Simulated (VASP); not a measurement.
A run of VASP 6.6.1:

Contents of INCAR:

```
SYSTEM = AgB4
ALGO     = Normal         ! electronic algorithm
EDIFF    = 1E-6           ! SCF threshold, eV
ENCUT    = 500            ! plane-wave cutoff, eV
GGA      = PE             ! functional
GGA_COMPAT= .False.      
ISIF     = 2              ! what is computed and relaxed
ISMEAR   = -5             ! smearing method
IVDW     = 12             ! dispersion correction
LASPH    = .True.         ! aspherical terms in the spheres
LCHARG   = .True.         ! write CHGCAR
LELF     = .True.         ! ELF
LREAL    = .False.        ! projectors in reciprocal space
LVHAR    = .True.       
LWAVE    = .False.        ! write WAVECAR
NBANDS   = 20             ! bands
NELM     = 120            ! most SCF steps
PREC     = Accurate       ! precision mode
SIGMA    = 0.1            ! smearing width, eV
```

File KPOINTS:

```
k-points
0
Gamma
  15 15 8
  0 0 0
```

Contents of POSCAR:

```
AgB4
1.0
    3.0321344876      0.0000000000      0.0000000000
   -1.5160672438      2.6259054939      0.0000000000
    0.0000000000      0.0000000000      5.6987359609
Ag B
1 4
Direct
    0.0000000000      0.0000000000      0.0000000000
    0.3333333333      0.6666666667      0.6649505202
    0.6666666667      0.3333333333      0.6649505202
    0.3333333333      0.6666666667      0.3350494798
    0.6666666667      0.3333333333      0.3350494798
```

Potentials or basis: VASP PAW PBE potentials, release 64 (Ag, B).

The run is started by

```sh
$ cat potpaw_PBE.64/Ag/POTCAR potpaw_PBE.64/B/POTCAR > POTCAR
$ mpirun -np 1 vasp_std > vasp.out
```

Hardware: 1 thread of Intel Xeon 8481C (shared host).

Q: How long does it take, and how much memory?

A: Wall time 84 s on 1 thread of Intel Xeon 8481C (shared host), peak memory 0.26 GiB. Counts: scf iterations 15, k points 135.
